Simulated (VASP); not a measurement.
Runs of VASP 6.6.1 on Ir. The structure is that of space group Im-3m (No. 229), or close to it. The cells are those of the table. This isn't the form of Ir at room conditions, which is fcc.

| task | cell | gap on the mesh (eV) | pressure (GPa) |
| --- | --- | --- | --- |
| single point | a = 2.627 Å, angles 70.5, 109.5, 70.5°, 1 atom | none | 12.6 |
| single point | a = 2.649 Å, angles 70.5, 109.5, 70.5°, 1 atom | none | 2.3 |
| single point | a = 2.607 Å, angles 70.5, 109.5, 70.5°, 1 atom | none | (a) |
| single point | a = 2.638 Å, angles 70.5, 109.5, 70.5°, 1 atom | none | 7.4 |
| relaxation of cell and atoms | relaxed from a = 2.633 Å, angles 70.5, 109.5, 70.5°, 1 atom | none | 0.0 |

Alike in all rows: level LDA; potentials or basis VASP PAW LDA potentials, release 64 (Ir); no spin polarisation; k mesh 20 × 20 × 20; cutoff (eV) 500; smearing methfessel-paxton 0.05 eV.

Task: Fill in the values left out.

Result: (a) 22.9.

Caveats: spin-orbit coupling is left out, which moves the levels of the heavy elements; the cell stands under pressure (at least some runs).

A k mesh can miss the band edges, and the runs leave out spin-orbit coupling on Ir.

A gap of «none» marks levels without a gap at the run's occupations.

Wall-clock times: LDA single point (4 runs), 11 to 53 s each; LDA cell relaxation, 52 s. They ran on one MPI rank of Intel Xeon (Emerald Rapids) or Intel Xeon 8481C. Launch command: `mpirun -np 1 vasp_std > vasp.out`. The times give a sense of scale, and aren't a controlled comparison. The hosts were shared with other jobs.
